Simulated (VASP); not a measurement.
A run of VASP 6.6.1 is set up as follows.

Contents of INCAR:

```
SYSTEM = Rb
PREC = Accurate
ENCUT = 500
EDIFF = 1E-6
ISMEAR = 0
SIGMA = 0.05
LREAL = .FALSE.
LASPH = .TRUE.
NELM = 120
ALGO = Normal
ISIF = 2
LWAVE = .FALSE.
LCHARG = .FALSE.
GGA = PE
NBANDS = 16
GGA_COMPAT = .FALSE.
```

KPOINTS

```
regular mesh
0
G
  4 4 4
  0 0 0
```

The input POSCAR:

```
Rb
1.0
    5.6755770261      0.0000000000      0.0000000000
    0.0000000000      5.6755770261      0.0000000000
    0.0000000000      0.0000000000      5.6755770261
Rb
2
Direct
    0.0000000000      0.0000000000      0.0000000000
    0.5000000000      0.5000000000      0.5000000000
```

Potentials or basis: VASP PAW PBE potentials, release 64 (Rb_sv).

The run is started by

```console
$ cat potpaw_PBE.64/Rb_sv/POTCAR > POTCAR
$ mpirun -np 1 vasp_std > vasp.out
```

(1) Predict the pressure.

(2) Estimate the band gap on the k mesh.

## Answers

(1) 0.0 GPa.

(2) zero (bands 9 and 10 overlap by 1.90 eV).

The PBE single point behind this (2 atoms in its input) took 24 s of wall time on one MPI rank of Intel Xeon 8481C. The host was shared, so the time is rough.
